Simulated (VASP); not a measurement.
Input of a VASP 6.6.1 run:

Contents of INCAR:

```
ALGO = Normal ; EDIFF = 1E-7
EDIFFG = -0.03 ; ENCUT = 520
GGA = PE ; IBRION = 2
ISIF = 2 ; ISMEAR = 0
LASPH = True ; LCHARG = False
LREAL = Auto ; LUSENCCL = False
LWAVE = False ; NELM = 60
NSW = 45 ; PREC = Accurate
SIGMA = 0.02
```

KPOINTS

```
Automatic mesh
0
Gamma
  2 2 2
  0.5 0.5 0.5
```

POSCAR

```
AlN
1.0
   -4.6953054928     -2.7108358902      5.0180193525
    4.6953054928     -2.7108358902      5.0180193525
    0.0000000000      5.4216717804      5.0180193525
Al N
18 18
Direct
    0.6174753883      0.6144622236      0.2687929605
    0.6041530959      0.2839889100      0.6132257962
    0.2702561999      0.9382580195      0.2772971540
    0.9515893314      0.2774606866      0.2714780369
    0.2741250045      0.6173590042      0.6078627762
    0.6114918415      0.9403901614      0.9442151487
    0.2778693506      0.2781791694      0.9368977779
    0.9397009362      0.9364531329      0.6122345609
    0.9416422259      0.5992330454      0.9310744580
    0.8890982265      0.5604060620      0.5613488402
    0.8861230175      0.2176418605      0.8853334835
    0.5508637050      0.8961851541      0.5501653360
    0.2263743084      0.2333523172      0.5500032986
    0.5612587386      0.5490774252      0.8881651520
    0.8907630344      0.8849638248      0.2280957628
    0.5710981008      0.2178254623      0.2270564326
    0.2143475446      0.8933197164      0.8887986478
    0.2172688632      0.5513124444      0.2129953075
    0.7443634268      0.7335273130      0.4029454337
    0.7345001977      0.4097860720      0.7334519180
    0.4133497907      0.0744337875      0.3971891819
    0.0761013546      0.4083184253      0.4086716701
    0.3949434795      0.7338265327      0.7314049882
    0.7332101811      0.0794146485      0.0702975866
    0.3994762954      0.4049269059      0.0775677089
    0.0705216639      0.0714650280      0.7414908595
    0.0718392933      0.7445848550      0.0697665204
    0.6791623059      0.3525903908      0.3440166630
    0.6811227826      0.0146477898      0.6785602220
    0.3435158886      0.6829309464      0.3458657512
    0.0118883303      0.0134888174      0.3560393159
    0.3493540167      0.3576407498      0.6786899610
    0.6853474286      0.6795050274      0.0175277566
    0.3545759095      0.0180318924      0.0149213265
    0.0137845266      0.6769445213      0.6818988972
    0.0167326071      0.3453077688      0.0202861309
```

Potentials or basis: VASP PAW PBE potentials, release 64 (Al, N).

Launch:

```console
$ cat potpaw_PBE.64/Al/POTCAR potpaw_PBE.64/N/POTCAR > POTCAR
$ mpirun -np 1 vasp_std > vasp.out
```

Q: Estimate the energy gained by relaxing.

A: 44.4 meV/atom.

Q: What does it give for the band gap on the k mesh?

A: 5.22 eV.

Final structure:
```
Al N
1.0
    -4.69531   -2.71084    5.01802
     4.69531   -2.71084    5.01802
     0.00000    5.42167    5.01802
Al N
18 18
Direct
  0.61055 0.61107 0.27610
  0.61067 0.27778 0.60943
  0.27726 0.94451 0.27601
  0.94399 0.27787 0.27595
  0.27715 0.61117 0.60937
  0.61055 0.94445 0.94271
  0.27724 0.27785 0.94262
  0.94392 0.94453 0.60925
  0.94374 0.61117 0.94263
  0.88839 0.55566 0.55375
  0.88830 0.22217 0.88722
  0.55492 0.88911 0.55374
  0.22155 0.22240 0.55393
  0.55503 0.55568 0.88694
  0.88841 0.88881 0.22054
  0.55514 0.22246 0.22050
  0.22157 0.88880 0.88713
  0.22175 0.55553 0.22038
  0.73768 0.73832 0.40328
  0.73785 0.40508 0.73650
  0.40435 0.07188 0.40317
  0.07112 0.40510 0.40322
  0.40433 0.73834 0.73634
  0.73768 0.07164 0.07000
  0.40446 0.40506 0.06975
  0.07106 0.07165 0.73658
  0.07097 0.73815 0.06980
  0.68234 0.34949 0.34773
  0.68225 0.01608 0.68101
  0.34882 0.68275 0.34766
  0.01560 0.01614 0.34756
  0.34892 0.34951 0.68099
  0.68203 0.68274 0.01443
  0.34880 0.01608 0.01419
  0.01541 0.68276 0.68093
  0.01550 0.34944 0.01430
```

Caveat: a shifted mesh leaves out Γ, where band edges can lie. A k mesh can miss the band edges.

Time and hardware: the PBE relaxation behind this (36 atoms in its input) needed 14 min on one NVIDIA H100 GPU, with one MPI rank of AMD EPYC 7R13 (Zen 3). The host and GPU were shared with other jobs, which can slow a run.
